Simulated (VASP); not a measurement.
Here is a VASP 6.6.1 calculation.

The input INCAR:

```
SYSTEM = C
  PREC = Accurate
  ENCUT = 600
  EDIFF = 1E-6
  ISMEAR = 0
  SIGMA = 0.15
  LREAL = .False.
  LASPH = .True.
  NELM = 120
  ALGO = Normal
  ISIF = 2
  LWAVE = .False.
  LCHARG = .False.
  GGA = PE
  NBANDS = 36
  GGA_COMPAT = .False.
```

Contents of KPOINTS:

```
regular mesh
0
Gamma
  18 18 2
  0 0 0
```

File POSCAR:

```
C
1.0
    2.4074891903      0.0000000000      0.0000000000
   -1.2037445952      2.0849467981      0.0000000000
    0.0000000000      0.0000000000     31.1840639849
C
12
Direct
    0.6666666667      0.3333333333      0.9805841193
    0.6666666667      0.3333333333      0.4752331672
    0.6666666667      0.3333333333      0.7561001628
    0.6666666667      0.3333333333      0.2507492107
    0.0000000000      0.0000000000      0.6156666650
    0.3333333333      0.6666666667      0.2561001628
    0.0000000000      0.0000000000      0.1156666650
    0.6666666667      0.3333333333      0.6156666650
    0.3333333333      0.6666666667      0.7507492107
    0.3333333333      0.6666666667      0.1156666650
    0.3333333333      0.6666666667      0.4805841193
    0.3333333333      0.6666666667      0.9752331672
```

Potentials or basis: VASP PAW PBE potentials, release 64 (C).

The run is started by

```bash
$ cat potpaw_PBE.64/C/POTCAR > POTCAR
$ mpirun -np 1 vasp_std > vasp.out
```

**Question.** Predict the pressure.

**Answer.** 13.3 GPa.

**Question.** What does it give for the band gap on the k mesh?

**Answer.** Zero (filled and empty bands touch).

**Question.** What does it give for the largest force?

**Answer.** 2.772 eV/Å.

Forces on the atoms (eV/Å):
```
C    0.000  0.000 -2.772
C    0.000  0.000  2.772
C    0.000  0.000 -2.772
C    0.000  0.000  2.772
C    0.000  0.000  0.000
C    0.000  0.000 -2.772
C    0.000  0.000  0.000
C    0.000  0.000  0.000
C    0.000  0.000  2.772
C    0.000  0.000  0.000
C    0.000  0.000 -2.772
C    0.000  0.000  2.772
```

Caveat: the cell differs from its parent crystal (atoms shifted along a free coordinate); the stress differs along the axes, from -2 to 21 GPa; this functional lacks dispersion, which binds layers or chains, so the pressure and a relaxed spacing across them are unreliable; forces of over 1 eV/Å act on the atoms, so gaps and moduli don't describe the material at rest.

Cost: the PBE single point behind this (12 atoms in its input) took 13 min (wall time) on one MPI rank of virtual AMD Turin. The host was shared, so the time is rough.
